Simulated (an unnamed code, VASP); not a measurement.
**Two plane-wave programs on HfSi3**

INCAR

```
SYSTEM = HfSi3
PREC     = Accurate       ! precision mode
ENCUT    = 500            ! plane-wave cutoff, eV
EDIFF    = 1E-6           ! SCF threshold, eV
ISMEAR   = -1             ! smearing method
SIGMA    = 0.04           ! smearing width, eV
LREAL    = .False.        ! projectors in reciprocal space
LASPH    = .True.         ! aspherical terms in the spheres
NELM     = 120            ! most SCF steps
ALGO     = Normal         ! electronic algorithm
ISIF     = 2              ! what is computed and relaxed
LWAVE    = .False.        ! write WAVECAR
LCHARG   = .False.        ! write CHGCAR
GGA      = PE             ! functional
NBANDS   = 19             ! bands
GGA_COMPAT= .False.
```

The input KPOINTS:

```
Automatic mesh
0
Gamma
  5 5 5
  0 0 0
```

File POSCAR:

```
HfSi3
1.0
    4.0674960000      0.0000000000      0.0000000000
    0.0000000000      4.0674960000      0.0000000000
    0.0000000000      0.0000000000      4.0674960000
Hf Si
1 3
Direct
    0.0000000000      0.0000000000      0.0000000000
    0.0000000000      0.5000000000      0.5000000000
    0.5000000000      0.0000000000      0.5000000000
    0.5000000000      0.5000000000      0.0000000000
```

Input for the unnamed code:

```yaml
crystal:
  lattice:
    - [4.067496, 0.0, 0.0]
    - [0.0, 4.067496, 0.0]
    - [0.0, 0.0, 4.067496]
  atoms:
    - { symbol: Hf, position: [0.0, 0.0, 0.0] }
    - { symbol: Si, position: [0.0, 0.5, 0.5] }
    - { symbol: Si, position: [0.5, 0.0, 0.5] }
    - { symbol: Si, position: [0.5, 0.5, 0.0] }
  symmetry: { tolerance: 0.0003 }
kpoints:
  mp_grid: { grid: [5, 5, 5], shift: [0, 0, 0] }
magnetization:
  spin_polarized: false
scf:
  occupations: { method: fermi_dirac, width: 0.04 }
  mixing: { preconditioner: kerker }
hamiltonian:
  pseudopotentials: { kind: paw }
  xc: pbe
basis:
  ecutwfc: 420
output:
  forces: true
  stress: true
  eigenvalues: true
```

Alike in both runs: task single point; functional PBE; k mesh 5 × 5 × 5; occupations fermi-dirac, width 0.04 eV; no spin polarisation.

```csv
,VASP,unnamed code
version,VASP 6.6.1,unnamed code
potentials or method,"VASP PAW PBE potentials, release 64 (Hf_pv, Si)",PAW plane waves
plane-wave cutoff (eV),500,420
valence electrons in the cell,22,38
```

```tsv
	VASP	unnamed code	unnamed code less VASP
gap on the k mesh at the Fermi level (eV)	none	none	-
pressure (GPa)	-6.0	-5.7	+0.30
```

A gap of «none» marks a metal or a gap that the smearing closes. The functional is the same, so the differences come from potentials, cutoffs and numerics. VASP's potentials hold 22 valence electrons a cell and the unnamed code's 38, so a difference there can come from the potentials and not from the codes.

Spin-orbit coupling is off throughout.

Cost of the runs:

|  | unnamed code | VASP |
| --- | --- | --- |
| wall time | 0.87 s | not given |
| run on | 1 thread | 1 core |
| processor | Intel Xeon 6975P-C (Granite Rapids) | Intel Xeon Platinum 8375C (Ice Lake) |
| launch command | `dft run input.yaml --threads 1 --pin off --max-ram 2560MiB --backend cpu --events-out ev --progress --plain --runs-dir out` | `mpirun -np 1 vasp_std > vasp.out` |

Each run was timed once on a host shared with other jobs, which can slow it. A time includes anything else that the run computed. The unnamed code was a development build. These times show the scale of the cost.
